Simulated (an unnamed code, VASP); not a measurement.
**CsH in VASP and in the unnamed code**

```xyz
2
Lattice="0.1422 3.5325 3.5325 3.5325 0.1422 3.5325 3.5325 3.5325 0.1422" Properties=species:S:1:pos:R:3 pbc="T T T"
Cs    0.0286    0.0286    0.0286
H     1.7732    1.7732    1.7732
```

Change from the starting cell: epitaxial_111 strain -3.0%.

Alike in both runs: task single point; functional r2SCAN; k mesh 6 × 6 × 6; no spin polarisation.

```csv
,VASP,unnamed code
version,VASP 6.6.1,unnamed code
potentials or method,"VASP PAW PBE potentials, release 64 (Cs_sv, H)","plane waves, PAW"
plane-wave cutoff (eV),520,500
occupations,"gaussian, width 0.01 eV",fixed
valence electrons in the cell,10,10
```

```csv
,VASP,unnamed code,unnamed code less VASP
gap on the k mesh at the Fermi level (eV),3.13,3.14,+0.004
pressure (GPa),0.2,0.2,0.00
"traceless stress, the component that is largest in VASP (GPa)",-0.10,-0.10,0.000
```

VASP's potentials were made for PBE, not for r2SCAN.

Neither program's run includes spin-orbit coupling.

Run times:

- unnamed code: 4.6 s of wall time on 2 threads of an Intel Xeon Platinum 8375C (Ice Lake), started by `dft run input.yaml --threads 2 --pin off --max-ram 2211MiB --backend cpu --events-out ev --progress --plain --runs-dir out`.

Each time is that of a single run on a shared host, so it is rough. A run may also have computed things that aren't shown. The unnamed code was a development build.
